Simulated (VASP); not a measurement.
# Co (Fm-3m) in VASP: single point with PBE

Aim: the single point of Co with PBE.

All numbers are computed with VASP 6.6.1; they aren't measurements. Logs are shortened: lines on timing, memory, paths and dates and some standing lists are left out, and cuts for length are marked.

## (1) The cell of the first run

Symmetry: Fm-3m, No. 225, cubic system. The conventional cell has a = 3.591 Å, b = 3.591 Å, c = 3.591 Å, α = 90.00°, β = 90.00°, γ = 90.00°. Within 3.4 Å of Co (site symmetry m-3m) lie 12 Co at 2.54 Å.

This isn't the form of Co at room conditions, which is hcp.

## (2) Single point, PBE

POSCAR

```
Co
1.0
    0.0000000000      1.7957000000      1.7957000000
    1.7957000000      0.0000000000      1.7957000000
    1.7957000000      1.7957000000      0.0000000000
Co
1
Direct
    0.0000000000      0.0000000000      0.0000000000
```

INCAR.step1

```
ALGO = Normal
EDIFF = 1E-7
ENCUT = 520
GGA = PE
ISIF = 2
ISMEAR = -1
LASPH = True
LCHARG = True
LMAXMIX = 4
LREAL = False
LWAVE = False
NBANDS = 10
NELM = 80
PREC = Accurate
SIGMA = 0.08
```

KPOINTS.step1

```
k-points
0
Gamma
  16 16 16
```

INCAR.step2

```
ALGO = Normal
EDIFF = 1E-7
ENCUT = 520
GGA = PE
ICHARG = 11
ISIF = 2
ISMEAR = -5
LASPH = True
LCHARG = False
LMAXMIX = 4
LORBIT = 11
LREAL = False
LWAVE = False
NEDOS = 1001
NELM = 80
PREC = Accurate
SIGMA = 0.08
```

KPOINTS.step2

```
k-points
0
Gamma
  24 24 24
```

Potentials or basis: VASP PAW PBE potentials, release 64 (Co).

Run with:

```
$ cat potpaw_PBE.64/Co/POTCAR > POTCAR
$ cp INCAR.step1 INCAR
$ cp KPOINTS.step1 KPOINTS
$ mpirun -np 1 vasp_std > vasp.out
$ cp INCAR.step2 INCAR
$ cp KPOINTS.step2 KPOINTS
$ mpirun -np 1 vasp_std > vasp.out
```

OUTCAR:

```text
EDIFF = 1E-7
   ENCUT = 520
   GGA = PE
   ICHARG = 11
   ISIF = 2
   ISMEAR = -5
   LASPH = True
   LORBIT = 11
   LREAL = False
   NELM = 80
   PREC = Accurate

 ion  position               nearest neighbor table
   1  0.000  0.000  0.000-

  LATTYP: Found a face centered cubic cell.
 ALAT       =     3.5914000000

  Lattice vectors:

 A1 = (   0.0000000000,   1.7957000000,   1.7957000000)
 A2 = (   1.7957000000,   0.0000000000,   1.7957000000)
 A3 = (   1.7957000000,   1.7957000000,   0.0000000000)

Analysis of symmetry for initial positions (statically):
=====================================================================
 Subroutine PRICEL returns:
 Original cell was already a primitive cell.

 Routine SETGRP: Setting up the symmetry group for a
 face centered cubic supercell.

 Subroutine GETGRP returns: Found 48 space group operations
 (whereof 48 operations were pure point group operations)
 out of a pool of 48 trial point group operations.

The static configuration has the point symmetry O_h .

Analysis of symmetry for dynamics (positions and initial velocities):
=====================================================================
 Subroutine PRICEL returns:
 Original cell was already a primitive cell.

 Routine SETGRP: Setting up the symmetry group for a
 face centered cubic supercell.

 Subroutine GETGRP returns: Found 48 space group operations
 (whereof 48 operations were pure point group operations)
 out of a pool of 48 trial point group operations.

The dynamic configuration has the point symmetry O_h .

 Subroutine INISYM returns: Found 48 space group operations
 (whereof 48 operations are pure point group operations),
 and found     1 'primitive' translations

----------------------------------------------------------------------------------------

                                     Primitive cell

  volume of cell :      11.5806

  direct lattice vectors                    reciprocal lattice vectors
     0.000000000  1.795700000  1.795700000    -0.278442947  0.278442947  0.278442947
     1.795700000  0.000000000  1.795700000     0.278442947 -0.278442947  0.278442947
     1.795700000  1.795700000  0.000000000     0.278442947  0.278442947 -0.278442947

  length of vectors
     2.539503294  2.539503294  2.539503294     0.482277331  0.482277331  0.482277331

  position of ions in fractional coordinates (direct lattice)
     0.000000000  0.000000000  0.000000000

  ion indices of the primitive-cell ions
   primitive index   ion index
                 1           1

----------------------------------------------------------------------------------------

 KPOINTS: k-points

Automatic generation of k-mesh.
 Grid dimensions read from file:
 generate k-points for:   24   24   24

 Generating k-lattice:

  Cartesian coordinates                     Fractional coordinates (reciprocal lattice)
    -0.011601789  0.011601789  0.011601789     0.041666667  0.000000000  0.000000000
     0.011601789 -0.011601789  0.011601789     0.000000000  0.041666667  0.000000000
     0.011601789  0.011601789 -0.011601789     0.000000000  0.000000000  0.041666667

  Length of vectors
     0.020094889  0.020094889  0.020094889

  Shift w.r.t. Gamma in fractional coordinates (k-lattice)
     0.000000000  0.000000000  0.000000000

 TETIRR: Found   1864 inequivalent tetrahedra from    82944

 Subroutine IBZKPT returns following result:
 ===========================================

 Found    413 irreducible k-points:

 Following reciprocal coordinates:
            Coordinates               Weight
  0.000000  0.000000  0.000000      1.000000
  0.041667  0.000000  0.000000      8.000000
  0.083333  0.000000  0.000000      8.000000
  0.125000  0.000000  0.000000      8.000000
  0.166667  0.000000  0.000000      8.000000
  0.208333  0.000000  0.000000      8.000000
[... 16 lines left out ...]
  0.416667  0.041667  0.000000     24.000000
  0.458333  0.041667  0.000000     24.000000
 [... further k-points ...]
   k-points           NKPTS =    413   k-points in BZ     NKDIM =    413   number of bands    NBANDS=      8
   number of dos      NEDOS =   1001   number of ions     NIONS =      1
   total plane-waves  NPLWV =   8000
   dimension x,y,z NGX =    20 NGY =   20 NGZ =   20
   dimension x,y,z NGXF=    40 NGYF=   40 NGZF=   40
   ions per type =               1
   NGX,Y,Z   is equivalent  to a cutoff of  13.09, 13.09, 13.09 a.u.
   NGXF,Y,Z  is equivalent  to a cutoff of  26.19, 26.19, 26.19 a.u.
 SYSTEM =  unknown system
   PREC   = accura    normal or accurate (medium, high low for compatibility)
   ISTART =      0    job   : 0-new  1-cont  2-samecut
   ICHARG =     11    charge: 1-file 2-atom 10-const
   ISPIN  =      1    spin polarized calculation?
   LNONCOLLINEAR =      F non collinear calculations
   LSORBIT =      F    spin-orbit coupling
   LASPH  =      T    aspherical Exc in radial PAW
   ENCUT  =  520.0 eV  38.22 Ry    6.18 a.u.   4.72  4.72  4.72*2*pi/ulx,y,z
   NELM   =     80;   NELMIN=  2; NELMDL=  0     # of ELM steps
   EDIFF  = 0.1E-06   stopping-criterion for ELM
   LREAL  =      F    real-space projection
   EDIFFG = 0.1E-05   stopping-criterion for IOM
   NSW    =      0    number of steps for IOM
   IBRION =     -1    ionic relax: 0-MD 1-quasi-New 2-CG
   NFREE  =      0    steps in history (QN), initial steepest desc. (CG)
   ISIF   =      2    stress and relaxation
   ISYM   =      2    0-nonsym 1-usesym 2-fastsym
   POTIM  = 0.5000    time-step for ionic-motion
   TEBEG  =    0.0;   TEEND  =   0.0 temperature during run
   PSTRESS=    0.0 pullay stress
   NELECT =       9.0000    total number of electrons
   NUPDOWN=      -1.0000    fix difference up-down
   EMIN   =  10.00;   EMAX   =-10.00  energy-range for DOS
   EFERMI =   0.00;   METHOD = LEGACY
   ISMEAR =    -5;   SIGMA  =   0.08  broadening in eV -4-tet -1-fermi 0-gaus
   EFERMI_NEDOS =   21; number of points for ismear=-14 and -15
   IALGO  =     38    algorithm
   IMIX   =      4    mixing-type and parameters
     AMIX     =   0.40;   BMIX     =  1.00
     AMIX_MAG =   1.60;   BMIX_MAG =  1.00
  volume/ion in A,a.u.               =      11.58        78.15
  Fermi-wavevector in a.u.,A,eV,Ry     =   1.505146  2.844313 30.823505  2.265464
  Thomas-Fermi vector in A             =   2.616033
   LORBIT       =     11    0 simple, 1 ext, 2 COOP (PROOUT), +10 PAW based schemes
   GGA     = PE    functional components
   LHFCALC =     F    Hartree Fock is set to
   AEXX    =    0.0000 exact exchange contribution
   IVDW    =     0    specifies the selected vdW correction
   LEPSILON=     F    determine dielectric tensor
   LRPA    =     F    only Hartree local field effects (RPA)
 non-spin polarized calculation
 Fermi weights with tetrahedron method with Bloechl corrections
  energy-cutoff  :      520.00
  volume of cell :       11.58
 maximum number of plane-waves:       331

 number of electron       9.0000005 magnetization

 Free energy of the ion-electron system (eV)
  ---------------------------------------------------
  ext. energy  EPLUGINS =         0.00000000
  ---------------------------------------------------
  free energy    TOTEN  =        -6.73494911 eV

  energy without entropy =       -6.73494911  energy(sigma->0) =       -6.73494911

 E-fermi :   9.1651     XC(G=0): -13.0415

 val. band max:        9.2289585938   @ k =   0.3750   0.3750   0.0000
 cond. band min:       9.1432520999   @ k =   0.3333   0.0833   0.0000
 fundamental gap:     -0.0857064939
 Fermi energy:         9.1651210638

 k-point     1 :       0.0000    0.0000    0.0000
  band No.  band energies     occupation
      1       0.8160      2.00000
      2       7.5417      2.00000
      3       7.5417      2.00000
      4       7.5417      2.00000
      5       8.6753      2.00000
      6       8.6753      2.00000
      7      31.7526      0.00000
      8      35.8741      0.00000

 k-point     2 :       0.0417    0.0000    0.0000
  band No.  band energies     occupation
      1       0.8820      2.00000
      2       7.5219      2.00000
      3       7.5579      2.00000
      4       7.5579      2.00000
      5       8.6679      2.00000
      6       8.6679      2.00000
      7      31.6161      0.00000
      8      34.8863      0.00000

 k-point     3 :       0.0833    0.0000    0.0000
  band No.  band energies     occupation
      1       1.0784      2.00000
      2       7.4657      2.00000
      3       7.6031      2.00000
      4       7.6031      2.00000
      5       8.6494      2.00000
      6       8.6494      2.00000
      7      30.9538      0.00000
      8      33.5536      0.00000

 k-point     4 :       0.1250    0.0000    0.0000
  band No.  band energies     occupation
      1       1.3999      2.00000
      2       7.3820      2.00000
      3       7.6659      2.00000
      4       7.6659      2.00000
      5       8.6308      2.00000
      6       8.6308      2.00000
      7      29.4411      0.00000
      8      32.9108      0.00000

 k-point     5 :       0.1667    0.0000    0.0000
  band No.  band energies     occupation
      1       1.8366      2.00000
      2       7.2861      2.00000
      3       7.7260      2.00000
      4       7.7260      2.00000
      5       8.6317      2.00000
      6       8.6317      2.00000
      7      27.5203      0.00000
      8      32.6036      0.00000
[... 177 lines left out ...]
 k-point    22 :       0.3750    0.0417    0.0000
  band No.  band energies     occupation
      1       4.4988      2.00000
      2       7.5438      2.00000
      3       7.5950      2.00000
      4       7.6374      2.00000
      5       9.1941      0.79693
      6       9.2427      0.01322
      7      18.8200      0.00000
      8      30.7054      0.00000

 k-point    23 :       0.4167    0.0417    0.0000
  band No.  band energies     occupation
      1       4.7942      2.00000
      2       7.5135      2.00000
      3       7.5827      2.00000
      4       8.0362      2.00000
      5       9.3533      0.00000
      6       9.4228      0.00000
      7      17.3242      0.00000
      8      30.4374      0.00000

 k-point    24 :       0.4583    0.0417    0.0000
  band No.  band energies     occupation
      1       4.9427      2.00000
      2       7.4748      2.00000
      3       7.5419      2.00000
      4       8.4976      2.00000
      5       9.4227      0.00000
      6       9.6834      0.00000
      7      16.1440      0.00000
      8      30.2431      0.00000

 [... further k-points ...]

------------------------ aborting loop because EDIFF is reached ----------------------------------------

  FORCE on cell =-STRESS in cart. coord.  units (eV):
  Direction    XX          YY          ZZ          XY          YZ          ZX
  --------------------------------------------------------------------------------------
  -------------------------------------------------------------------------------------
  Total       -1.9859086     -1.9859086     -1.9859086      0.0000000      0.0000000      0.0000000
  in kB     -274.7505066   -274.7505066   -274.7505066      0.0000000      0.0000000      0.0000000
  external PRESSURE =    -274.7505066 kB  Pullay stress =       0.0000000 kB

 VOLUME and BASIS-vectors are now :
 -----------------------------------------------------------------------------
  energy-cutoff  :      520.00
  volume of cell :       11.58
      direct lattice vectors                 reciprocal lattice vectors
     0.000000000  1.795700000  1.795700000    -0.278442947  0.278442947  0.278442947
     1.795700000  0.000000000  1.795700000     0.278442947 -0.278442947  0.278442947
     1.795700000  1.795700000  0.000000000     0.278442947  0.278442947 -0.278442947

 POSITION                                       TOTAL-FORCE (eV/Angst)
 -----------------------------------------------------------------------------------
      0.00000      0.00000      0.00000         0.000000      0.000000      0.000000
 -----------------------------------------------------------------------------------
    total drift:                                0.000000      0.000000      0.000000

  FREE ENERGIE OF THE ION-ELECTRON SYSTEM (eV)
  ---------------------------------------------------
  free  energy   TOTEN  =        -6.7349491074 eV

  energy  without entropy=       -6.7349491074  energy(sigma->0) =       -6.73494911

 total charge

# of ion       s       p       d       tot
------------------------------------------
    1        0.456   0.459   7.239   8.153
```

It took 38 s on 1 thread of Intel Xeon Platinum 8259CL at 2.50GHz (Skylake/Cascade Lake), shared host; peak memory 0.16 GiB.

What came out:

| Property | Result |
| --- | --- |
| Valence electrons inside the program's atomic spheres | Co 8.15 |

Levels at points of the mesh, in eV from the Fermi level:
```
           k point  band 2  band 3  band 4  band 5  band 6  band 7
(0.00, 0.00, 0.00)   -1.62   -1.62   -1.62   -0.49   -0.49   22.59
(0.50, 0.00, 0.00)   -1.67   -1.67    0.02    0.27    0.27    6.29
(0.50, 0.50, 0.00)   -3.51    0.26    0.47    0.47    2.68    9.60
```

Caveat: the run has no spin polarisation; tetrahedron occupations give inexact forces and stress in metals. Spin polarisation is off, so any magnetic state and its effect on volume and gap are missing.
